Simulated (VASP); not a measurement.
# NaMnS (P4/nmm) in VASP: single point with PBE

Aim: the single point of NaMnS with PBE.

Program: VASP 6.6.1. These are calculated values, not measurements. Logs are shortened: lines on timing, memory, paths and dates and some standing lists are left out, and cuts for length are marked.

**1. The cell of the first run**

Symmetry: P4/nmm, No. 129, tetragonal system. The conventional cell has a = 3.685 Å, b = 3.685 Å, c = 8.754 Å, α = 90.00°, β = 90.00°, γ = 90.00°. Within 4.2 Å of Na (site symmetry 4mm) lie 5 S at 3.04 to 4.02 Å and 4 Mn at 3.34 Å and 8 Na at 3.69 to 4.11 Å. Within 2.9 Å of S (site symmetry 4mm) lie 4 Mn at 2.21 Å. Within 2.9 Å of Mn (site symmetry -4m2) lie 4 S at 2.21 Å and 4 Mn at 2.61 Å.

**2. Single point, PBE**

The input, INCAR:

```
PREC = Accurate
ENCUT = 520
EDIFF = 1E-6
ISMEAR = 1
SIGMA = 0.018
LREAL = False
LASPH = True
NELM = 80
ALGO = Normal
ISIF = 2
LWAVE = False
LCHARG = False
GGA = PE
NBANDS = 35
```

The input, KPOINTS:

```
regular mesh
0
Gamma
  4 4 3
```

The input, POSCAR:

```
NaMnS
1.0
    3.6853938049      0.0000000000      0.0000000000
    0.0000000000      3.6853938049      0.0000000000
    0.0000000000      0.0000000000      8.7537814887
Na S Mn
2 2 2
Direct
    0.0000000000      0.5000000000      0.6817098942
    0.5000000000      0.0000000000      0.3182901058
    0.0000000000      0.5000000000      0.1404056663
    0.5000000000      0.0000000000      0.8595943337
    0.0000000000      0.0000000000      0.0000000000
    0.5000000000      0.5000000000      0.0000000000
```

Potentials or basis: VASP PAW PBE potentials, release 64 (Na_pv, S, Mn_pv).

Started as:

```bash
> cat potpaw_PBE.64/Na_pv/POTCAR potpaw_PBE.64/S/POTCAR potpaw_PBE.64/Mn_pv/POTCAR > POTCAR
> mpirun -np 1 vasp_std > vasp.out
```

OUTCAR:

```text
PREC = Accurate
   ENCUT = 520
   EDIFF = 1E-6
   ISMEAR = 1
   LREAL = False
   LASPH = True
   NELM = 80
   ISIF = 2
   GGA = PE

 ion  position               nearest neighbor table
   1  0.000  0.500  0.682-
   2  0.500  0.000  0.318-
   3  0.000  0.500  0.140-   5 2.21   6 2.21   5 2.21   6 2.21
   4  0.500  0.000  0.860-   5 2.21   6 2.21   6 2.21   5 2.21
   5  0.000  0.000  0.000-   3 2.21   4 2.21   3 2.21   4 2.21   6 2.61   6 2.61   6 2.61   6 2.61

   6  0.500  0.500  0.000-   3 2.21   4 2.21   4 2.21   3 2.21   5 2.61   5 2.61   5 2.61   5 2.61

  LATTYP: Found a simple tetragonal cell.
 ALAT       =     3.6853938049
 C/A-ratio  =     2.3752635273

  Lattice vectors:

 A1 = (   3.6853938049,   0.0000000000,   0.0000000000)
 A2 = (   0.0000000000,   3.6853938049,   0.0000000000)
 A3 = (   0.0000000000,   0.0000000000,   8.7537814887)

Analysis of symmetry for initial positions (statically):
=====================================================================
 Subroutine PRICEL returns:
 Original cell was already a primitive cell.

 Routine SETGRP: Setting up the symmetry group for a
 simple tetragonal supercell.

 Subroutine GETGRP returns: Found 16 space group operations
 (whereof  8 operations were pure point group operations)
 out of a pool of 16 trial point group operations.

The static configuration has the point symmetry D_2d.
 The point group associated with its full space group is D_4h.

Analysis of symmetry for dynamics (positions and initial velocities):
=====================================================================
 Subroutine PRICEL returns:
 Original cell was already a primitive cell.

 Routine SETGRP: Setting up the symmetry group for a
 simple tetragonal supercell.

 Subroutine GETGRP returns: Found 16 space group operations
 (whereof  8 operations were pure point group operations)
 out of a pool of 16 trial point group operations.

The dynamic configuration has the point symmetry D_2d.
 The point group associated with its full space group is D_4h.

 Subroutine INISYM returns: Found 16 space group operations
 (whereof  8 operations are pure point group operations),
 and found     1 'primitive' translations

----------------------------------------------------------------------------------------

                                     Primitive cell

  volume of cell :     118.8950

  direct lattice vectors                    reciprocal lattice vectors
     3.685393805  0.000000000  0.000000000     0.271341423  0.000000000  0.000000000
     0.000000000  3.685393805  0.000000000     0.000000000  0.271341423  0.000000000
     0.000000000  0.000000000  8.753781489     0.000000000  0.000000000  0.114236345

  length of vectors
     3.685393805  3.685393805  8.753781489     0.271341423  0.271341423  0.114236345

  position of ions in fractional coordinates (direct lattice)
     0.000000000  0.500000000  0.681709894
     0.500000000  0.000000000  0.318290106
     0.000000000  0.500000000  0.140405666
     0.500000000  0.000000000  0.859594334
     0.000000000  0.000000000  0.000000000
     0.500000000  0.500000000  0.000000000

  ion indices of the primitive-cell ions
   primitive index   ion index
                 1           1
                 2           2
                 3           3
                 4           4
                 5           5
                 6           6

----------------------------------------------------------------------------------------

 KPOINTS: regular mesh

Automatic generation of k-mesh.
 Grid dimensions read from file:
 generate k-points for:    4    4    3

 Generating k-lattice:

  Cartesian coordinates                     Fractional coordinates (reciprocal lattice)
     0.067835356  0.000000000  0.000000000     0.250000000  0.000000000  0.000000000
     0.000000000  0.067835356  0.000000000     0.000000000  0.250000000  0.000000000
     0.000000000  0.000000000  0.038078782     0.000000000  0.000000000  0.333333333

  Length of vectors
     0.067835356  0.067835356  0.038078782

  Shift w.r.t. Gamma in fractional coordinates (k-lattice)
     0.000000000  0.000000000  0.000000000

 Subroutine IBZKPT returns following result:
 ===========================================

 Found     12 irreducible k-points:

 Following reciprocal coordinates:
            Coordinates               Weight
  0.000000  0.000000  0.000000      1.000000
  0.250000  0.000000  0.000000      4.000000
  0.500000  0.000000  0.000000      2.000000
  0.250000  0.250000  0.000000      4.000000
  0.500000  0.250000  0.000000      4.000000
  0.500000  0.500000  0.000000      1.000000
  0.000000  0.000000  0.333333      2.000000
  0.250000  0.000000  0.333333      8.000000
  0.500000  0.000000  0.333333      4.000000
  0.250000  0.250000  0.333333      8.000000
  0.500000  0.250000  0.333333      8.000000
  0.500000  0.500000  0.333333      2.000000
   k-points           NKPTS =     12   k-points in BZ     NKDIM =     12   number of bands    NBANDS=     35
   number of dos      NEDOS =    301   number of ions     NIONS =      6
   total plane-waves  NPLWV =  54880
   dimension x,y,z NGX =    28 NGY =   28 NGZ =   70
   dimension x,y,z NGXF=    56 NGYF=   56 NGZF=  140
   ions per type =               2   2   2
   NGX,Y,Z   is equivalent  to a cutoff of  12.63, 12.63, 13.29 a.u.
   NGXF,Y,Z  is equivalent  to a cutoff of  25.26, 25.26, 26.59 a.u.
 SYSTEM =  unknown system
   PREC   = accura    normal or accurate (medium, high low for compatibility)
   ISTART =      0    job   : 0-new  1-cont  2-samecut
   ICHARG =      2    charge: 1-file 2-atom 10-const
   ISPIN  =      1    spin polarized calculation?
   LNONCOLLINEAR =      F non collinear calculations
   LSORBIT =      F    spin-orbit coupling
   LASPH  =      T    aspherical Exc in radial PAW
   ENCUT  =  520.0 eV  38.22 Ry    6.18 a.u.   6.85  6.85 16.28*2*pi/ulx,y,z
   NELM   =     80;   NELMIN=  2; NELMDL= -5     # of ELM steps
   EDIFF  = 0.1E-05   stopping-criterion for ELM
   LREAL  =      F    real-space projection
   EDIFFG = 0.1E-04   stopping-criterion for IOM
   NSW    =      0    number of steps for IOM
   IBRION =     -1    ionic relax: 0-MD 1-quasi-New 2-CG
   NFREE  =      0    steps in history (QN), initial steepest desc. (CG)
   ISIF   =      2    stress and relaxation
   ISYM   =      2    0-nonsym 1-usesym 2-fastsym
   POTIM  = 0.5000    time-step for ionic-motion
   TEBEG  =    0.0;   TEEND  =   0.0 temperature during run
   PSTRESS=    0.0 pullay stress
   NELECT =      52.0000    total number of electrons
   NUPDOWN=      -1.0000    fix difference up-down
   EMIN   =  10.00;   EMAX   =-10.00  energy-range for DOS
   EFERMI =   0.00;   METHOD = LEGACY
   ISMEAR =     1;   SIGMA  =   0.02  broadening in eV -4-tet -1-fermi 0-gaus
   EFERMI_NEDOS =   21; number of points for ismear=-14 and -15
   IALGO  =     38    algorithm
   IMIX   =      4    mixing-type and parameters
     AMIX     =   0.40;   BMIX     =  1.00
     AMIX_MAG =   1.60;   BMIX_MAG =  1.00
  volume/ion in A,a.u.               =      19.82       133.72
  Fermi-wavevector in a.u.,A,eV,Ry     =   1.242667  2.348300 21.010407  1.544221
  Thomas-Fermi vector in A             =   2.377012
   LORBIT       =      0    0 simple, 1 ext, 2 COOP (PROOUT), +10 PAW based schemes
   GGA     = PE    functional components
   LHFCALC =     F    Hartree Fock is set to
   AEXX    =    0.0000 exact exchange contribution
   IVDW    =     0    specifies the selected vdW correction
   LEPSILON=     F    determine dielectric tensor
   LRPA    =     F    only Hartree local field effects (RPA)
 non-spin polarized calculation
 Methfessel and Paxton  Order N= 1 SIGMA  =   0.02
  energy-cutoff  :      520.00
  volume of cell :      118.89
 maximum number of plane-waves:      3236
 NGX is ok and might be reduce to    28
   NGX = 13   NGY = 13   NGZ = 33

 number of electron      52.0000024 magnetization

 Free energy of the ion-electron system (eV)
  ---------------------------------------------------
  ext. energy  EPLUGINS =         0.00000000
  ---------------------------------------------------
  free energy    TOTEN  =       -31.77816451 eV

  energy without entropy =      -31.77728411  energy(sigma->0) =      -31.77787104

 E-fermi :   4.4713     XC(G=0):  -9.0738

 val. band max:        4.4665247039   @ k =   0.2500   0.2500   0.3333
 cond. band min:       4.4789059107   @ k =   0.2500   0.2500   0.0000
 fundamental gap:      0.0123812068
 Fermi energy:         4.4712812788

 k-point     1 :       0.0000    0.0000    0.0000
  band No.  band energies     occupation
      1     -43.4078      2.00000
      2     -43.4078      2.00000
      3     -43.1769      2.00000
      4     -43.1693      2.00000
      5     -43.1693      2.00000
      6     -43.1128      2.00000
[... 27 lines left out ...]
     34       9.6256      0.00000
     35       9.9238      0.00000

 k-point     2 :       0.2500    0.0000    0.0000
  band No.  band energies     occupation
      1     -43.3772      2.00000
      2     -43.3731      2.00000
      3     -43.2086      2.00000
      4     -43.2044      2.00000
      5     -43.1670      2.00000
      6     -43.1217      2.00000
[... 27 lines left out ...]
     34       8.8870      0.00000
     35       9.9175      0.00000

 k-point     3 :       0.5000    0.0000    0.0000
  band No.  band energies     occupation
      1     -43.2972      2.00000
      2     -43.2972      2.00000
      3     -43.2890      2.00000
      4     -43.2890      2.00000
      5     -43.1439      2.00000
      6     -43.1439      2.00000
[... 27 lines left out ...]
     34       8.5214      0.00000
     35      10.4437      0.00000
[... 267 lines left out ...]
 k-point    11 :       0.5000    0.2500    0.3333
  band No.  band energies     occupation
      1     -43.4018      2.00000
      2     -43.4018      2.00000
      3     -43.1870      2.00000
      4     -43.1870      2.00000
      5     -43.1435      2.00000
      6     -43.1435      2.00000
[... 27 lines left out ...]
     34       9.1078      0.00000
     35      10.3951      0.00000

 k-point    12 :       0.5000    0.5000    0.3333
  band No.  band energies     occupation
      1     -43.4475      2.00000
      2     -43.4475      2.00000
      3     -43.1438      2.00000
      4     -43.1438      2.00000
      5     -43.1431      2.00000
      6     -43.1431      2.00000
[... 27 lines left out ...]
     34       8.4913      0.00000
     35       9.5287      0.00000

------------------------ aborting loop because EDIFF is reached ----------------------------------------

  FORCE on cell =-STRESS in cart. coord.  units (eV):
  Direction    XX          YY          ZZ          XY          YZ          ZX
  --------------------------------------------------------------------------------------
  -------------------------------------------------------------------------------------
  Total        0.0343224      0.0343224      0.0644807      0.0000000     -0.0000000      0.0000000
  in kB        0.4625140      0.4625140      0.8689138      0.0000000     -0.0000000      0.0000000
  external PRESSURE =       0.5979806 kB  Pullay stress =       0.0000000 kB

 VOLUME and BASIS-vectors are now :
 -----------------------------------------------------------------------------
  energy-cutoff  :      520.00
  volume of cell :      118.89
      direct lattice vectors                 reciprocal lattice vectors
     3.685393805  0.000000000  0.000000000     0.271341423  0.000000000  0.000000000
     0.000000000  3.685393805  0.000000000     0.000000000  0.271341423  0.000000000
     0.000000000  0.000000000  8.753781489     0.000000000  0.000000000  0.114236345

 POSITION                                       TOTAL-FORCE (eV/Angst)
 -----------------------------------------------------------------------------------
      0.00000      1.84270      5.96754        -0.000000      0.000000     -0.002724
      1.84270      0.00000      2.78624         0.000000      0.000000      0.002724
      0.00000      1.84270      1.22908        -0.000000      0.000000      0.016291
      1.84270      0.00000      7.52470         0.000000     -0.000000     -0.016291
      0.00000      0.00000      0.00000        -0.000000     -0.000000      0.000000
      1.84270      1.84270      0.00000        -0.000000      0.000000      0.000000
 -----------------------------------------------------------------------------------
    total drift:                                0.000000      0.000000     -0.000000

  FREE ENERGIE OF THE ION-ELECTRON SYSTEM (eV)
  ---------------------------------------------------
  free  energy   TOTEN  =       -31.7781645109 eV

  energy  without entropy=      -31.7772841091  energy(sigma->0) =      -31.77787104
```

Wall time 57 s (1 thread of Intel Xeon Platinum 8375C at 2.90GHz (Ice Lake), shared host); peak memory 0.24 GiB.

What came out:

- Free energy: -31.7782 eV
- Pressure: 0.1 GPa
- Largest force: 0.016 eV/Å
- Band gap on the k mesh: zero (bands 26 and 27 overlap by 0.62 eV)

Forces in eV/Å, atoms in the order of the input:
```
Na   0.000  0.000 -0.003
Na   0.000  0.000  0.003
S    0.000  0.000  0.016
S    0.000  0.000 -0.016
Mn   0.000  0.000  0.000
Mn   0.000  0.000  0.000
```

Caveat: the k points lie up to 0.43 Å⁻¹ apart, too coarse for converged energies and pressures of a metal; the run has no spin polarisation. With open d or f shells a metallic result of PBE can be an artefact of self-interaction; +U or a hybrid may open a gap.
